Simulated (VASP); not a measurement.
# InAs in VASP: further runs

Runs on InAs. Level: PBE+D3(BJ). Tasks: single point.

All numbers are computed with VASP 6.6.1; they aren't measurements. Logs are shortened: lines on timing, memory, paths and dates and some standing lists are left out, and cuts for length are marked.

### 1 The cell of the first run

The cell holds a slab with vacuum, 2 atoms: a = 4.429 Å, b = 4.429 Å, c = 28.000 Å, α = 90.00°, β = 90.00°, γ = 120.00°.

### 2 Single point, PBE+D3(BJ)

Contents of INCAR:

```
PREC = Accurate
ENCUT = 400
EDIFF = 1E-6
ISMEAR = 0
SIGMA = 0.01
LREAL = False
LASPH = True
NELM = 120
ALGO = Normal
ISIF = 2
LWAVE = False
LCHARG = False
LDIPOL = True
IDIPOL = 3
DIPOL = 0.5 0.5 0.500
GGA = PE
IVDW = 12
NBANDS = 16
GGA_COMPAT = False
NELMDL = -8
```

Contents of KPOINTS:

```
regular mesh
0
Gamma
  12 12 1
```

Contents of POSCAR:

```
InAs
1.0
    4.4293168774      0.0000000000      0.0000000000
   -2.2146584387      3.8359009372      0.0000000000
    0.0000000000      0.0000000000     28.0000000000
In As
1 1
Direct
    0.3333333333      0.6666666667      0.5093214286
    0.6666666667      0.3333333333      0.4906785714
```

Potentials or basis: VASP PAW PBE potentials, release 64 (In_d, As).

The run is started by

```console
$ cat potpaw_PBE.64/In_d/POTCAR potpaw_PBE.64/As/POTCAR > POTCAR
$ mpirun -np 1 vasp_std > vasp.out
```

OUTCAR:

```text
PREC = Accurate
   ENCUT = 400
   EDIFF = 1E-6
   ISMEAR = 0
   LREAL = False
   LASPH = True
   NELM = 120
   ISIF = 2
   GGA = PE
   IVDW = 12
   NELMDL = -8
 IVDW          = 12

 ion  position               nearest neighbor table
   1  0.333  0.667  0.509-   2 2.61   2 2.61   2 2.61
   2  0.667  0.333  0.491-   1 2.61   1 2.61   1 2.61

  LATTYP: Found a hexagonal cell.
 ALAT       =     4.4293168774
 C/A-ratio  =     6.3215165623

  Lattice vectors:

 A1 = (   4.4293168774,   0.0000000000,   0.0000000000)
 A2 = (  -2.2146584387,   3.8359009372,   0.0000000000)
 A3 = (   0.0000000000,   0.0000000000,  28.0000000000)

Analysis of symmetry for initial positions (statically):
=====================================================================
 Subroutine PRICEL returns:
 Original cell was already a primitive cell.

 Routine SETGRP: Setting up the symmetry group for a
 hexagonal supercell.

 Subroutine GETGRP returns: Found  6 space group operations
 (whereof  6 operations were pure point group operations)
 out of a pool of 24 trial point group operations.

The static configuration has the point symmetry C_3v.

Analysis of symmetry for dynamics (positions and initial velocities):
=====================================================================
 Subroutine PRICEL returns:
 Original cell was already a primitive cell.

 Routine SETGRP: Setting up the symmetry group for a
 hexagonal supercell.

 Subroutine GETGRP returns: Found  6 space group operations
 (whereof  6 operations were pure point group operations)
 out of a pool of 24 trial point group operations.

The dynamic configuration has the point symmetry C_3v.

 Subroutine INISYM returns: Found  6 space group operations
 (whereof  6 operations are pure point group operations),
 and found     1 'primitive' translations

----------------------------------------------------------------------------------------

                                     Primitive cell

  volume of cell :     475.7318

  direct lattice vectors                    reciprocal lattice vectors
     4.429316877  0.000000000  0.000000000     0.225768449  0.130347475  0.000000000
    -2.214658439  3.835900937  0.000000000     0.000000000  0.260694949  0.000000000
     0.000000000  0.000000000 28.000000000     0.000000000  0.000000000  0.035714286

  length of vectors
     4.429316877  4.429316877 28.000000000     0.260694949  0.260694949  0.035714286

  position of ions in fractional coordinates (direct lattice)
     0.333333333  0.666666667  0.509321429
     0.666666667  0.333333333  0.490678571

  ion indices of the primitive-cell ions
   primitive index   ion index
                 1           1
                 2           2

----------------------------------------------------------------------------------------

 KPOINTS: regular mesh

Automatic generation of k-mesh.
 Grid dimensions read from file:
 generate k-points for:   12   12    1

 Generating k-lattice:

  Cartesian coordinates                     Fractional coordinates (reciprocal lattice)
     0.018814037  0.010862290  0.000000000     0.083333333  0.000000000  0.000000000
     0.000000000  0.021724579  0.000000000     0.000000000  0.083333333  0.000000000
     0.000000000  0.000000000  0.035714286     0.000000000  0.000000000  1.000000000

  Length of vectors
     0.021724579  0.021724579  0.035714286

  Shift w.r.t. Gamma in fractional coordinates (k-lattice)
     0.000000000  0.000000000  0.000000000

 Subroutine IBZKPT returns following result:
 ===========================================

 Found     19 irreducible k-points:

 Following reciprocal coordinates:
            Coordinates               Weight
  0.000000  0.000000  0.000000      1.000000
  0.083333  0.000000  0.000000      6.000000
  0.166667  0.000000  0.000000      6.000000
  0.250000  0.000000  0.000000      6.000000
  0.333333  0.000000  0.000000      6.000000
  0.416667  0.000000  0.000000      6.000000
[... 11 lines left out ...]
  0.333333  0.250000  0.000000     12.000000
  0.333333  0.333333  0.000000      2.000000
   k-points           NKPTS =     19   k-points in BZ     NKDIM =     19   number of bands    NBANDS=     16
   number of dos      NEDOS =    301   number of ions     NIONS =      2
   total plane-waves  NPLWV = 172800
   dimension x,y,z NGX =    30 NGY =   30 NGZ =  192
   dimension x,y,z NGXF=    60 NGYF=   60 NGZF=  384
   ions per type =               1   1
   NGX,Y,Z   is equivalent  to a cutoff of  11.26, 11.26, 11.40 a.u.
   NGXF,Y,Z  is equivalent  to a cutoff of  22.52, 22.52, 22.80 a.u.
 SYSTEM =  unknown system
   PREC   = accura    normal or accurate (medium, high low for compatibility)
   ISTART =      0    job   : 0-new  1-cont  2-samecut
   ICHARG =      2    charge: 1-file 2-atom 10-const
   ISPIN  =      1    spin polarized calculation?
   LNONCOLLINEAR =      F non collinear calculations
   LSORBIT =      F    spin-orbit coupling
   LASPH  =      T    aspherical Exc in radial PAW
   ENCUT  =  400.0 eV  29.40 Ry    5.42 a.u.   7.22  7.22 45.66*2*pi/ulx,y,z
   NELM   =    120;   NELMIN=  2; NELMDL= -8     # of ELM steps
   EDIFF  = 0.1E-05   stopping-criterion for ELM
   LREAL  =      F    real-space projection
   EDIFFG = 0.1E-04   stopping-criterion for IOM
   NSW    =      0    number of steps for IOM
   IBRION =     -1    ionic relax: 0-MD 1-quasi-New 2-CG
   NFREE  =      0    steps in history (QN), initial steepest desc. (CG)
   ISIF   =      2    stress and relaxation
   ISYM   =      2    0-nonsym 1-usesym 2-fastsym
   POTIM  = 0.5000    time-step for ionic-motion
   TEBEG  =    0.0;   TEEND  =   0.0 temperature during run
   PSTRESS=    0.0 pullay stress
   NELECT =      18.0000    total number of electrons
   NUPDOWN=      -1.0000    fix difference up-down
   EMIN   =  10.00;   EMAX   =-10.00  energy-range for DOS
   EFERMI =   0.00;   METHOD = LEGACY
   ISMEAR =     0;   SIGMA  =   0.01  broadening in eV -4-tet -1-fermi 0-gaus
   EFERMI_NEDOS =   21; number of points for ismear=-14 and -15
   IALGO  =     38    algorithm
   IMIX   =      4    mixing-type and parameters
     AMIX     =   0.40;   BMIX     =  1.00
     AMIX_MAG =   1.60;   BMIX_MAG =  1.00
  volume/ion in A,a.u.               =     237.87      1605.20
  Fermi-wavevector in a.u.,A,eV,Ry     =   0.549598  1.038589  4.109744  0.302058
  Thomas-Fermi vector in A             =   1.580798
   LORBIT       =      0    0 simple, 1 ext, 2 COOP (PROOUT), +10 PAW based schemes
   GGA     = PE    functional components
   LHFCALC =     F    Hartree Fock is set to
   AEXX    =    0.0000 exact exchange contribution
   IVDW    =    12    specifies the selected vdW correction
   LEPSILON=     F    determine dielectric tensor
   LRPA    =     F    only Hartree local field effects (RPA)
 non-spin polarized calculation
 Gauss-broadening in eV      SIGMA  =   0.01
  energy-cutoff  :      400.00
  volume of cell :      475.73
 maximum number of plane-waves:      8673
 NGX is ok and might be reduce to    30
   NGX = 15   NGY = 15   NGZ = 91

 dipolmoment           0.000000      0.000000      0.000003 electrons x Angstroem

 number of electron      17.9999998 magnetization

 dipolmoment           0.000000      0.000000     -0.067859 electrons x Angstroem

 Free energy of the ion-electron system (eV)
  ---------------------------------------------------
  ext. energy  EPLUGINS =         0.00000000
  ---------------------------------------------------
  free energy    TOTEN  =        -6.89712913 eV

  energy without entropy =       -6.89712913  energy(sigma->0) =       -6.89712913

 E-fermi :  -3.8891     XC(G=0):  -1.5451

 val. band max:       -3.9516381970   @ k =   0.3333   0.3333   0.0000
 cond. band min:      -3.7208520291   @ k =   0.0000   0.0000   0.0000
 fundamental gap:      0.2307861679
 Fermi energy:        -3.8891385462

 k-point     1 :       0.0000    0.0000    0.0000
  band No.  band energies     occupation
      1     -18.2080      2.00000
      2     -18.0860      2.00000
      3     -18.0860      2.00000
      4     -18.0205      2.00000
      5     -18.0205      2.00000
      6     -14.3518      2.00000
[... 8 lines left out ...]
     15       1.0237      0.00000
     16       1.2965      0.00000

 k-point     2 :       0.0833    0.0000    0.0000
  band No.  band energies     occupation
      1     -18.2059      2.00000
      2     -18.0883      2.00000
      3     -18.0843      2.00000
      4     -18.0215      2.00000
      5     -18.0190      2.00000
      6     -14.3036      2.00000
[... 8 lines left out ...]
     15       1.0991      0.00000
     16       1.3265      0.00000

 k-point     3 :       0.1667    0.0000    0.0000
  band No.  band energies     occupation
      1     -18.2007      2.00000
      2     -18.0943      2.00000
      3     -18.0803      2.00000
      4     -18.0242      2.00000
      5     -18.0142      2.00000
      6     -14.1638      2.00000
[... 8 lines left out ...]
     15       1.4332      0.00000
     16       1.5259      0.00000

 k-point     4 :       0.2500    0.0000    0.0000
  band No.  band energies     occupation
      1     -18.1955      2.00000
      2     -18.1009      2.00000
      3     -18.0761      2.00000
      4     -18.0278      2.00000
      5     -18.0064      2.00000
      6     -13.9499      2.00000
[... 8 lines left out ...]
     15       1.7802      0.00000
     16       2.3120      0.00000

 k-point     5 :       0.3333    0.0000    0.0000
  band No.  band energies     occupation
      1     -18.1930      2.00000
      2     -18.1050      2.00000
      3     -18.0731      2.00000
      4     -18.0312      2.00000
      5     -17.9973      2.00000
      6     -13.6996      2.00000
[... 8 lines left out ...]
     15       2.4683      0.00000
     16       2.7587      0.00000

 k-point     6 :       0.4167    0.0000    0.0000
  band No.  band energies     occupation
      1     -18.1931      2.00000
      2     -18.1063      2.00000
      3     -18.0715      2.00000
      4     -18.0336      2.00000
      5     -17.9900      2.00000
      6     -13.4825      2.00000
[... 8 lines left out ...]
     15       2.9736      0.00000
     16       3.3662      0.00000

 k-point     7 :       0.5000    0.0000    0.0000
  band No.  band energies     occupation
      1     -18.1935      2.00000
      2     -18.1064      2.00000
      3     -18.0710      2.00000
      4     -18.0344      2.00000
      5     -17.9872      2.00000
      6     -13.3929      2.00000
[... 8 lines left out ...]
     15       3.3107      0.00000
     16       3.3842      0.00000

 k-point     8 :       0.0833    0.0833    0.0000
  band No.  band energies     occupation
      1     -18.2022      2.00000
      2     -18.0926      2.00000
      3     -18.0815      2.00000
      4     -18.0233      2.00000
      5     -18.0159      2.00000
      6     -14.2095      2.00000
[... 8 lines left out ...]
     15       1.3367      0.00000
     16       1.4556      0.00000

 k-point     9 :       0.1667    0.0833    0.0000
  band No.  band energies     occupation
      1     -18.1967      2.00000
      2     -18.0990      2.00000
      3     -18.0776      2.00000
      4     -18.0263      2.00000
      5     -18.0097      2.00000
      6     -14.0320      2.00000
[... 8 lines left out ...]
     15       1.5842      0.00000
     16       2.1607      0.00000
[... 77 lines left out ...]
 k-point    14 :       0.2500    0.1667    0.0000
  band No.  band energies     occupation
      1     -18.1870      2.00000
      2     -18.1090      2.00000
      3     -18.0736      2.00000
      4     -18.0310      2.00000
      5     -17.9968      2.00000
      6     -13.5999      2.00000
[... 8 lines left out ...]
     15       2.3089      0.00000
     16       2.6365      0.00000

 k-point    15 :       0.3333    0.1667    0.0000
  band No.  band energies     occupation
      1     -18.1847      2.00000
      2     -18.1108      2.00000
      3     -18.0731      2.00000
      4     -18.0325      2.00000
      5     -17.9919      2.00000
      6     -13.4020      2.00000
[... 8 lines left out ...]
     15       2.8890      0.00000
     16       3.1022      0.00000

 k-point    16 :       0.4167    0.1667    0.0000
  band No.  band energies     occupation
      1     -18.1841      2.00000
      2     -18.1111      2.00000
      3     -18.0730      2.00000
      4     -18.0331      2.00000
      5     -17.9902      2.00000
      6     -13.3215      2.00000
[... 8 lines left out ...]
     15       3.3968      0.00000
     16       3.5339      0.00000

 k-point    17 :       0.2500    0.2500    0.0000
  band No.  band energies     occupation
      1     -18.1814      2.00000
      2     -18.1128      2.00000
      3     -18.0737      2.00000
      4     -18.0318      2.00000
      5     -17.9936      2.00000
      6     -13.4050      2.00000
[... 8 lines left out ...]
     15       2.7701      0.00000
     16       3.0230      0.00000

 k-point    18 :       0.3333    0.2500    0.0000
  band No.  band energies     occupation
      1     -18.1778      2.00000
      2     -18.1148      2.00000
      3     -18.0740      2.00000
      4     -18.0322      2.00000
      5     -17.9922      2.00000
      6     -13.2790      2.00000
[... 8 lines left out ...]
     15       3.2439      0.00000
     16       3.4611      0.00000

 k-point    19 :       0.3333    0.3333    0.0000
  band No.  band energies     occupation
      1     -18.1745      2.00000
      2     -18.1167      2.00000
      3     -18.0745      2.00000
      4     -18.0320      2.00000
      5     -17.9927      2.00000
      6     -13.2317      2.00000
[... 8 lines left out ...]
     15       3.2207      0.00000
     16       3.4134      0.00000

------------------------ aborting loop because EDIFF is reached ----------------------------------------

 vacuum level on the upper side and lower side of the slab       (xc-potential included)        -0.359         0.348

 Edisp (eV)   -0.25397

 E8    (eV) :    -0.1250

  FORCE on cell =-STRESS in cart. coord.  units (eV):
  Direction    XX          YY          ZZ          XY          YZ          ZX
  --------------------------------------------------------------------------------------
  -------------------------------------------------------------------------------------
  Total      -0.89816    -0.89816     0.07135    -0.00000     0.00000     0.00000
  in kB      -3.02484    -3.02484     0.24029    -0.00000     0.00000     0.00000
  external pressure =       -1.94 kB  Pullay stress =        0.00 kB

 VOLUME and BASIS-vectors are now :
 -----------------------------------------------------------------------------
  energy-cutoff  :      400.00
  volume of cell :      475.73
      direct lattice vectors                 reciprocal lattice vectors
     4.429316877  0.000000000  0.000000000     0.225768449  0.130347475  0.000000000
    -2.214658439  3.835900937  0.000000000     0.000000000  0.260694949  0.000000000
     0.000000000  0.000000000 28.000000000     0.000000000  0.000000000  0.035714286

 POSITION                                       TOTAL-FORCE (eV/Angst)
 -----------------------------------------------------------------------------------
     -0.00000      2.55727     14.26100        -0.000000      0.000000      0.177205
      2.21466      1.27863     13.73900         0.000000      0.000000     -0.177205
 -----------------------------------------------------------------------------------
    total drift:                                0.000000     -0.000000     -0.000417

  FREE ENERGIE OF THE ION-ELECTRON SYSTEM (eV)
  ---------------------------------------------------
  free  energy   TOTEN  =        -7.1510996346 eV

  energy  without entropy=       -7.1510996346  energy(sigma->0) =       -7.15109963

 vacuum level on the upper side and lower side of the slab         0.702         1.425
```

Wall time 3 min (1 thread of Intel Xeon 8481C, shared host); peak memory 0.49 GiB.

Results:

* Free energy: -7.1511 eV
* Largest force: 0.177 eV/Å
* Band gap on the k mesh: 0.23 eV (least direct gap 0.53 eV)
* Dispersion energy per atom: -0.127 eV

Forces on the atoms (eV/Å):
```
In   0.000  0.000  0.177
As   0.000  0.000 -0.177
```

Caveat: semilocal functionals underestimate gaps, and a narrow one can read as zero; spin-orbit coupling is left out, which moves the levels of the heavy elements.

(Continued in part 2 of 2.)
